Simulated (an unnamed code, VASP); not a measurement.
# One calculation of B3P, two programs

File INCAR:

```
PREC     = Accurate       # precision mode
ENCUT    = 500            # plane-wave cutoff, eV
EDIFF    = 1E-7           # SCF threshold, eV
ISMEAR   = 0              # smearing method
SIGMA    = 0.1            # smearing width, eV
LREAL    = F              # projectors in reciprocal space
LASPH    = T              # aspherical terms in the spheres
NELM     = 120            # most SCF steps
ALGO     = Normal         # electronic algorithm
ISIF     = 3              # what is computed and relaxed
LWAVE    = F              # write WAVECAR
LCHARG   = F              # write CHGCAR
GGA      = PE             # functional
IBRION   = 2              # ionic algorithm
NSW      = 90             # ionic steps
EDIFFG   = -0.04          # ionic threshold
GGA_COMPAT= F            
NELMIN   = 4
```

Contents of KPOINTS:

```
Automatic mesh
0
Gamma
  6 6 4
```

Contents of POSCAR:

```
B3P
1.0
    3.6269357800      0.0000000000      0.0000000000
   -1.8134678900      3.1410185300      0.0000000000
    0.0000000000      0.0000000000      4.6568137300
B P
3 1
Direct
    0.6666666700      0.3333333300      0.3366267700
    0.6666666700      0.3333333300      0.6633732300
    0.0000000000      0.0000000000      0.0000000000
    0.0000000000      0.0000000000      0.5000000000
```

Input for the unnamed code:

```yaml
crystal:
  lattice:
    - [3.62693578, 0.0, 0.0]
    - [-1.81346789, 3.14101853, 0.0]
    - [0.0, 0.0, 4.65681373]
  atoms:
    - { symbol: B, position: [0.66666667, 0.33333333, 0.33662677] }
    - { symbol: B, position: [0.66666667, 0.33333333, 0.66337323] }
    - { symbol: B, position: [0.0, 0.0, 0.0] }
    - { symbol: P, position: [0.0, 0.0, 0.5] }
basis:
  ecutwfc: 420
kpoints:
  mp_grid: { grid: [6, 6, 4] }
hamiltonian:
  xc: pbe
scf:
  occupations: { method: gaussian, width: 0.1 }
  lower_state_search: "off"
output:
  forces: true
  stress: true
  eigenvalues: true
relax:
  adjacent_minimum: "off"
  f_tol: 0.04
  max_steps: 70
  cell: { stress_tol: 0.4 }
```

Alike in both runs: task relaxation of cell and atoms; functional PBE; k mesh 6 × 6 × 4; occupations gaussian, width 0.1 eV; no spin polarisation.

```csv
,VASP,unnamed code
version,VASP 6.6.1,unnamed code
potentials or method,"VASP PAW PBE potentials, release 64 (B, P), cutoff 500 eV","scalar-relativistic, plane waves, PAW"
valence electrons in the cell,14,14
```

The unnamed code gave:

```
gap on the k mesh at the Fermi level, each at its own relaxed structure (eV) : none
relaxed volume (Å³/atom)                                                     : 8.60
relaxed cell length with the largest relative difference (Å)                 : 4.770
```

Question: Which values does VASP return?

Answer: gap on the k mesh at the Fermi level, each at its own relaxed structure (eV): none; relaxed volume (Å³/atom): 8.58; relaxed cell length with the largest relative difference (Å): 4.761.

A gap of «none» marks a metal or a gap that the smearing closes.

Noted on VASP's run: the volume moved by over 15 %.

Cost of the runs:

- unnamed code: 22 s of wall time on 1 thread of an Arm Neoverse V2, started by `dft run input.yaml --threads 1 --pin off --max-ram 2560MiB --backend cpu --events-out ev --progress --plain --runs-dir out`.

Each run was timed once on a shared host, so it is rough. The unnamed code's time covers its whole relaxation, of 13 steps. The unnamed code was a development build. These times show the scale of the cost.
